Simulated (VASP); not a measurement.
# Si11Ge5 (R3m) in VASP: single point with PBEsol

Aim: the single point of Si11Ge5 with PBEsol.

Everything below comes from runs of VASP 6.6.1. Logs are shortened: lines on timing, memory, paths and dates and some standing lists are left out, and cuts for length are marked.

## (1) The cell of the first run

Symmetry: R3m, No. 160, trigonal system. Conventional cell: a = 7.778 Å, b = 7.778 Å, c = 19.055 Å, α = 90.00°, β = 90.00°, γ = 120.00°. Within 3.1 Å of Si (site symmetry m) lie 2 Si at 2.36 Å and 2 Ge at 2.39 Å. Within 3.1 Å of Si (site symmetry m) lie 3 Si at 2.36 to 2.37 Å and 1 Ge at 2.40 Å. Si (site symmetry m) has 3 Si at 2.36 Å and 1 Ge at 2.41 Å within 3.1 Å. Si (site symmetry 3m) has 3 Si at 2.37 Å and 1 Ge at 2.38 Å within 3.1 Å. Within 3.1 Å of Si (site symmetry 3m) lie 3 Si at 2.36 Å and 1 Ge at 2.41 Å. Within 3.1 Å of Ge (site symmetry 3m) lie 1 Si at 2.38 Å and 3 Ge at 2.42 Å. Within 3.2 Å of Ge (site symmetry 3m) lie 4 Si at 2.41 Å. Ge (site symmetry m) has 3 Si at 2.39 to 2.40 Å and 1 Ge at 2.42 Å within 3.2 Å.

## (2) Single point, PBEsol

INCAR

```
SYSTEM = Si11Ge5
ALGO     = Normal         ! electronic algorithm
EDIFF    = 1E-7           ! SCF threshold, eV
ENCUT    = 520            ! plane-wave cutoff, eV
GGA      = PS             ! functional
ISIF     = 2              ! what is computed and relaxed
ISMEAR   = 0              ! smearing method
LASPH    = .True.         ! aspherical terms in the spheres
LCHARG   = .False.        ! write CHGCAR
LREAL    = Auto         
LWAVE    = .False.        ! write WAVECAR
NBANDS   = 71             ! bands
NELM     = 60             ! most SCF steps
PREC     = Accurate       ! precision mode
SIGMA    = 0.02           ! smearing width, eV
```

KPOINTS

```
k-points
0
Gamma
  6 6 6
  0 0 0
```

POSCAR

```
Si11Ge5
1.0
    0.0000000000      5.4997745151      5.4997745151
    5.5003658903     -0.0005913752      5.5003658903
    5.4997745151      5.4997745151      0.0000000000
Si Ge
11 5
Direct
    0.3776922782      0.3779132913      0.3721972152
    0.3764815512      0.8707807740      0.3762561237
    0.3764815512      0.8707807740      0.8764815512
    0.8721972152      0.3779132913      0.3721972152
    0.8721972152      0.3779132913      0.8776922782
    0.8762561237      0.8707807740      0.8764815512
    0.2539159120      0.7487007309      0.2486916785
    0.2486170171      0.7541489487      0.7486170171
    0.7486964097      0.2539107710      0.2486964097
    0.7486916785      0.7487007309      0.2486916785
    0.7486916785      0.7487007309      0.7539159120
    0.3735227505      0.3794317484      0.8735227505
    0.8750468174      0.8748595479      0.3750468174
    0.2485360346      0.2484881985      0.2544397323
    0.2485360346      0.2484881985      0.7485360346
    0.7544397323      0.2484881985      0.7485360346
```

Potentials or basis: VASP PAW PBE potentials, release 64 (Si, Ge_d).

Run with:

```
> cat potpaw_PBE.64/Si/POTCAR potpaw_PBE.64/Ge_d/POTCAR > POTCAR
> mpirun -np 1 vasp_std > vasp.out
```

OUTCAR:

```text
SYSTEM = Si11Ge5
   EDIFF = 1E-7
   ENCUT = 520
   GGA = PS
   ISIF = 2
   ISMEAR = 0
   LASPH = .True.
   LREAL = Auto
   NELM = 60
   PREC = Accurate

 ion  position               nearest neighbor table
   1  0.378  0.378  0.372-   7 2.36   9 2.36  14 2.39  15 2.39
   2  0.376  0.871  0.376-  10 2.36   7 2.36   8 2.37  14 2.40
   3  0.376  0.871  0.876-   7 2.36  11 2.36   8 2.37  15 2.40
   4  0.872  0.378  0.372-  10 2.36   9 2.36  14 2.39  16 2.39
   5  0.872  0.378  0.878-  11 2.36   9 2.36  16 2.39  15 2.39
   6  0.876  0.871  0.876-  10 2.36  11 2.36   8 2.37  16 2.40
[... 8 lines left out ...]
  15  0.249  0.248  0.749-   1 2.39   5 2.39   3 2.40  12 2.42
  16  0.754  0.248  0.749-   5 2.39   4 2.39   6 2.40  12 2.42

  LATTYP: Found a trigonal (rhomboedric) cell.
 ALAT       =     7.7786920626
 COS(alpha) =     0.5001075127

  Lattice vectors:

 A1 = (   0.0005913752,  -5.5003658903,   5.5003658903)
 A2 = (   5.5003658903,  -5.5003658903,   0.0005913752)
 A3 = (   5.5003658903,  -0.0005913752,   5.5003658903)

Analysis of symmetry for initial positions (statically):
=====================================================================
 Subroutine PRICEL returns:
 Original cell was already a primitive cell.

 Routine SETGRP: Setting up the symmetry group for a
 trigonal (rhombohedral) supercell.

 Subroutine GETGRP returns: Found  6 space group operations
 (whereof  2 operations were pure point group operations)
 out of a pool of 12 trial point group operations.

The static configuration has the point symmetry C_1h.
 The point group associated with its full space group is C_3v.

Analysis of symmetry for dynamics (positions and initial velocities):
=====================================================================
 Subroutine PRICEL returns:
 Original cell was already a primitive cell.

 Routine SETGRP: Setting up the symmetry group for a
 trigonal (rhombohedral) supercell.

 Subroutine GETGRP returns: Found  6 space group operations
 (whereof  2 operations were pure point group operations)
 out of a pool of 12 trial point group operations.

The dynamic configuration has the point symmetry C_1h.
 The point group associated with its full space group is C_3v.

 Subroutine INISYM returns: Found  6 space group operations
 (whereof  2 operations are pure point group operations),
 and found     1 'primitive' translations

----------------------------------------------------------------------------------------

                                     Primitive cell

  volume of cell :     332.7627

  direct lattice vectors                    reciprocal lattice vectors
     0.000000000  5.499774515  5.499774515    -0.090907931  0.090907931  0.090917705
     5.500365890 -0.000591375  5.500365890     0.090898157 -0.090898157  0.090898157
     5.499774515  5.499774515  0.000000000     0.090917705  0.090907931 -0.090907931

  length of vectors
     7.777855709  7.778692063  7.777855709     0.157462799  0.157440226  0.157462799

  position of ions in fractional coordinates (direct lattice)
     0.377692278  0.377913291  0.372197215
     0.376481551  0.870780774  0.376256124
     0.376481551  0.870780774  0.876481551
     0.872197215  0.377913291  0.372197215
     0.872197215  0.377913291  0.877692278
     0.876256124  0.870780774  0.876481551
[... 8 lines left out ...]
     0.248536035  0.248488198  0.748536035
     0.754439732  0.248488198  0.748536035

  ion indices of the primitive-cell ions
   primitive index   ion index
                 1           1
                 2           2
                 3           3
                 4           4
                 5           5
                 6           6
[... 8 lines left out ...]
                15          15
                16          16

----------------------------------------------------------------------------------------

 KPOINTS: k-points

Automatic generation of k-mesh.
 Grid dimensions read from file:
 generate k-points for:    6    6    6

 Generating k-lattice:

  Cartesian coordinates                     Fractional coordinates (reciprocal lattice)
    -0.015151322  0.015151322  0.015152951     0.166666667  0.000000000  0.000000000
     0.015149693 -0.015149693  0.015149693     0.000000000  0.166666667  0.000000000
     0.015152951  0.015151322 -0.015151322     0.000000000  0.000000000  0.166666667

  Length of vectors
     0.026243800  0.026240038  0.026243800

  Shift w.r.t. Gamma in fractional coordinates (k-lattice)
     0.000000000  0.000000000  0.000000000

 Subroutine IBZKPT returns following result:
 ===========================================

 Found     32 irreducible k-points:

 Following reciprocal coordinates:
            Coordinates               Weight
  0.000000  0.000000  0.000000      1.000000
  0.166667  0.000000  0.000000      6.000000
  0.333333 -0.000000  0.000000      6.000000
  0.500000  0.000000  0.000000      3.000000
  0.000000  0.166667  0.000000      2.000000
  0.166667  0.166667  0.000000      6.000000
[... 16 lines left out ...]
 -0.333333  0.000000  0.166667     12.000000
 -0.166667  0.000000  0.166667      6.000000
 [... further k-points ...]
   k-points           NKPTS =     32   k-points in BZ     NKDIM =     32   number of bands    NBANDS=     71
   number of dos      NEDOS =    301   number of ions     NIONS =     16
   total plane-waves  NPLWV = 216000
   dimension x,y,z NGX =    60 NGY =   60 NGZ =   60
   dimension x,y,z NGXF=   120 NGYF=  120 NGZF=  120
   ions per type =              11   5
   NGX,Y,Z   is equivalent  to a cutoff of  12.82, 12.82, 12.82 a.u.
   NGXF,Y,Z  is equivalent  to a cutoff of  25.65, 25.65, 25.65 a.u.
 SYSTEM =  Si11Ge5
   PREC   = accura    normal or accurate (medium, high low for compatibility)
   ISTART =      0    job   : 0-new  1-cont  2-samecut
   ICHARG =      2    charge: 1-file 2-atom 10-const
   ISPIN  =      1    spin polarized calculation?
   LNONCOLLINEAR =      F non collinear calculations
   LSORBIT =      F    spin-orbit coupling
   LASPH  =      T    aspherical Exc in radial PAW
   ENCUT  =  520.0 eV  38.22 Ry    6.18 a.u.  14.46 14.46 14.46*2*pi/ulx,y,z
   NELM   =     60;   NELMIN=  2; NELMDL= -5     # of ELM steps
   EDIFF  = 0.1E-06   stopping-criterion for ELM
   LREAL  =      T    real-space projection
   EDIFFG = 0.1E-05   stopping-criterion for IOM
   NSW    =      0    number of steps for IOM
   IBRION =     -1    ionic relax: 0-MD 1-quasi-New 2-CG
   NFREE  =      0    steps in history (QN), initial steepest desc. (CG)
   ISIF   =      2    stress and relaxation
   ISYM   =      2    0-nonsym 1-usesym 2-fastsym
   POTIM  = 0.5000    time-step for ionic-motion
   TEBEG  =    0.0;   TEEND  =   0.0 temperature during run
   PSTRESS=    0.0 pullay stress
   NELECT =     114.0000    total number of electrons
   NUPDOWN=      -1.0000    fix difference up-down
   EMIN   =  10.00;   EMAX   =-10.00  energy-range for DOS
   EFERMI =   0.00;   METHOD = LEGACY
   ISMEAR =     0;   SIGMA  =   0.02  broadening in eV -4-tet -1-fermi 0-gaus
   EFERMI_NEDOS =   21; number of points for ismear=-14 and -15
   IALGO  =     38    algorithm
   IMIX   =      4    mixing-type and parameters
     AMIX     =   0.40;   BMIX     =  1.00
     AMIX_MAG =   1.60;   BMIX_MAG =  1.00
  volume/ion in A,a.u.               =      20.80       140.35
  Fermi-wavevector in a.u.,A,eV,Ry     =   1.145508  2.164697 17.853417  1.312189
  Thomas-Fermi vector in A             =   2.282196
   LORBIT       =      0    0 simple, 1 ext, 2 COOP (PROOUT), +10 PAW based schemes
   GGA     = PS    functional components
   LHFCALC =     F    Hartree Fock is set to
   AEXX    =    0.0000 exact exchange contribution
   IVDW    =     0    specifies the selected vdW correction
   LEPSILON=     F    determine dielectric tensor
   LRPA    =     F    only Hartree local field effects (RPA)
 non-spin polarized calculation
 Gauss-broadening in eV      SIGMA  =   0.02
  energy-cutoff  :      520.00
  volume of cell :      332.76
 maximum number of plane-waves:      9004
 NGX is ok and might be reduce to    60
   NGX = 29   NGY = 29   NGZ = 29

 number of electron     113.9999990 magnetization

 Free energy of the ion-electron system (eV)
  ---------------------------------------------------
  ext. energy  EPLUGINS =         0.00000000
  ---------------------------------------------------
  free energy    TOTEN  =       -87.75601011 eV

  energy without entropy =      -87.75601011  energy(sigma->0) =      -87.75601011

 E-fermi :   5.6543     XC(G=0):  -9.7620

 val. band max:        5.5004470468   @ k =   0.0000   0.0000   0.0000
 cond. band min:       5.7618776280   @ k =   0.0000   0.0000   0.0000
 fundamental gap:      0.2614305812
 Fermi energy:         5.6543285612

 k-point     1 :       0.0000    0.0000    0.0000
  band No.  band energies     occupation
      1     -18.8808      2.00000
      2     -18.8808      2.00000
      3     -18.8132      2.00000
      4     -18.7834      2.00000
      5     -18.7834      2.00000
      6     -18.7829      2.00000
[... 61 lines left out ...]
     68       7.7822      0.00000
     69       7.9856      0.00000

 k-point     2 :       0.1667    0.0000    0.0000
  band No.  band energies     occupation
      1     -18.8811      2.00000
      2     -18.8808      2.00000
      3     -18.8130      2.00000
      4     -18.7832      2.00000
      5     -18.7829      2.00000
      6     -18.7829      2.00000
[... 61 lines left out ...]
     68       7.7741      0.00000
     69       8.2075      0.00000

 k-point     3 :       0.3333   -0.0000    0.0000
  band No.  band energies     occupation
      1     -18.8819      2.00000
      2     -18.8809      2.00000
      3     -18.8126      2.00000
      4     -18.7830      2.00000
      5     -18.7829      2.00000
      6     -18.7828      2.00000
[... 1501 lines left out ...]
     68       8.6783      0.00000
     69       8.7172      0.00000

 k-point    24 :      -0.1667    0.0000    0.1667
  band No.  band energies     occupation
      1     -18.8816      2.00000
      2     -18.8809      2.00000
      3     -18.8127      2.00000
      4     -18.7829      2.00000
      5     -18.7829      2.00000
      6     -18.7828      2.00000
[... 61 lines left out ...]
     68       8.1285      0.00000
     69       8.3117      0.00000

 [... further k-points ...]

 [bands above 69 left out]

------------------------ aborting loop because EDIFF is reached ----------------------------------------

  FORCE on cell =-STRESS in cart. coord.  units (eV):
  Direction    XX          YY          ZZ          XY          YZ          ZX
  --------------------------------------------------------------------------------------
  -------------------------------------------------------------------------------------
  Total        0.0590143      0.0590143      0.0590143      0.0042621      0.0042621     -0.0042621
  in kB        0.2841403      0.2841403      0.2841403      0.0205212      0.0205212     -0.0205212
  external PRESSURE =       0.2841403 kB  Pullay stress =       0.0000000 kB

 VOLUME and BASIS-vectors are now :
 -----------------------------------------------------------------------------
  energy-cutoff  :      520.00
  volume of cell :      332.76
      direct lattice vectors                 reciprocal lattice vectors
     0.000000000  5.499774515  5.499774515    -0.090907931  0.090907931  0.090917705
     5.500365890 -0.000591375  5.500365890     0.090898157 -0.090898157  0.090898157
     5.499774515  5.499774515  0.000000000     0.090917705  0.090907931 -0.090907931

 POSITION                                       TOTAL-FORCE (eV/Angst)
 -----------------------------------------------------------------------------------
      4.12566      4.12400      4.15588        -0.000226      0.000226     -0.012833
      6.85894      4.13937      6.86018         0.005675     -0.004705      0.004705
      9.61006      6.89050      6.86018         0.004705     -0.005675      0.004705
      4.12566      6.84367      6.87555        -0.000226      0.012833     -0.000226
      6.90577      9.62377      6.87555        -0.012833      0.000226     -0.000226
      9.61006      9.63915      9.60882         0.004705     -0.004705      0.005675
[... 8 lines left out ...]
      5.48356      5.48352      2.73367         0.001314      0.000993      0.001314
      5.48356      8.26588      5.51602         0.001314     -0.001314     -0.000993
 -----------------------------------------------------------------------------------
    total drift:                               -0.000979      0.000988     -0.000980

  FREE ENERGIE OF THE ION-ELECTRON SYSTEM (eV)
  ---------------------------------------------------
  free  energy   TOTEN  =       -87.7560101106 eV

  energy  without entropy=      -87.7560101106  energy(sigma->0) =      -87.75601011
```

Wall time 10 min (1 thread of Intel Xeon 6975P-C (Granite Rapids), shared host); peak memory 0.75 GiB.

What came out:

```
Free energy            : -87.7560 eV
Pressure               : 0.0 GPa
Largest force          : 0.013 eV/Å
Band gap on the k mesh : 0.26 eV
```

Forces in eV/Å, atoms in the order of the input:
```
Si   0.000  0.000 -0.013
Si   0.006 -0.005  0.005
Si   0.005 -0.006  0.005
Si   0.000  0.013  0.000
Si  -0.013  0.000  0.000
Si   0.005 -0.005  0.006
Si   0.005 -0.005 -0.004
Si  -0.004  0.004 -0.004
Si  -0.004  0.004 -0.004
Si   0.005  0.004  0.005
Si  -0.004 -0.005  0.005
Ge  -0.001  0.001 -0.001
Ge   0.000  0.000  0.000
Ge  -0.001 -0.001  0.001
Ge   0.001  0.001  0.001
Ge   0.001 -0.001 -0.001
```

Caveat: the PAW data sets were made with another functional, which shifts forces and pressure a little. A k mesh can miss the band edges.
